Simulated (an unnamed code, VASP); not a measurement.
**Hg: VASP beside the unnamed code**

```xyz
2
Lattice="0.0000 3.1464 3.1464 3.1464 0.0000 3.1464 3.1464 3.1464 0.0000" Properties=species:S:1:pos:R:3 pbc="T T T"
Hg    0.7866    0.7866    0.7866
Hg    5.5062    5.5062    5.5062
```

Alike in both runs: task relaxation of cell and atoms; functional PBE; k mesh 9 × 9 × 9; occupations fermi-dirac, width 0.1 eV; no spin polarisation.

|  | VASP | unnamed code |
| --- | --- | --- |
| version | VASP 6.6.1 | unnamed code |
| potentials or method | VASP PAW PBE potentials, release 64 (Hg_sv_GW), cutoff 550 eV | plane waves (420 eV) with PAW, scalar-relativistic |
| valence electrons in the cell | 40 | 40 |

|  | VASP | unnamed code | unnamed code less VASP |
| --- | --- | --- | --- |
| relaxed volume (Å³/atom) | 38.80 | 53.38 | +14.583 |
| relaxed length of the cell vector where the two differ most in proportion (Å) | 4.788 | 5.325 | +0.5373 |

One of these differences is far larger than is usual between the two programs; its cause wasn't traced.

Spin-orbit coupling is off throughout. Noted on VASP's run: the volume moved by over 15 %.

Time and hardware:

|  | VASP | unnamed code |
| --- | --- | --- |
| wall time | not given | 49 s |
| run on | 1 core | 1 thread |
| processor | Intel Xeon Platinum 8259CL (Skylake/Cascade Lake) | Intel Xeon Platinum 8259CL (Skylake/Cascade Lake) |
| launch command | `mpirun -np 1 vasp_std > vasp.out` | `dft run input.yaml --threads 1 --pin off --max-ram 3584MiB --backend cpu --events-out ev --progress --plain --runs-dir out` |

Each time is that of a single run on a shared host, so it is rough. The unnamed code's time covers its whole relaxation, of 13 steps. The unnamed code was a development build. These times show the scale of the cost.
